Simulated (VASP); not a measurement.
The system is YLuN2.

```
Y N Lu
1.0
     3.40904    0.00000    0.00000
     0.00000    3.40904    0.00000
     0.00000    0.00000    4.81884
Y N Lu
1 2 1
Cartesian
  0.0000 0.0000 0.0000
  0.0000 0.0000 2.4094
  1.7045 1.7045 0.0000
  1.7045 1.7045 2.4094
```

Base run:

* Program: VASP 6.6.1
* Functional: r2SCAN
* Potentials or basis: VASP PAW PBE potentials, release 64 (Y_sv, N, Lu)
* Cutoff: 660 eV
* k mesh: 6 × 6 × 4
* Occupations: fermi-dirac, width 0.02 eV
* Spin: no spin polarisation

Its results: band gap on the k mesh 0.45 eV; pressure 0.6 GPa.

Question: The run is repeated on the same cell with these changes: functional from r2SCAN to PBEsol; cutoff from 660 eV to 600 eV; k mesh from 6 × 6 × 4 to 5 × 5 × 5. What comes out?

Answer: Band gap on the k mesh zero (filled and empty bands touch); pressure -3.6 GPa.

Several settings changed at once.

Caveats: some runs use coarse meshes; semilocal functionals underestimate gaps, and a narrow one can read as zero; the PAW data sets were made with another functional, which shifts forces and pressure a little; spin-orbit coupling is left out, which moves the levels of the heavy elements.

A k mesh can miss the band edges.

Wall times with 4 atoms in the input: PBEsol single point, 45 s on one MPI rank of Intel Xeon 8481C; r2SCAN single point, 5.4 min on one MPI rank of Intel Xeon (Emerald Rapids). Launch command: `mpirun -np 1 vasp_std > vasp.out`. This isn't a like-for-like benchmark. The hosts were shared with other jobs.
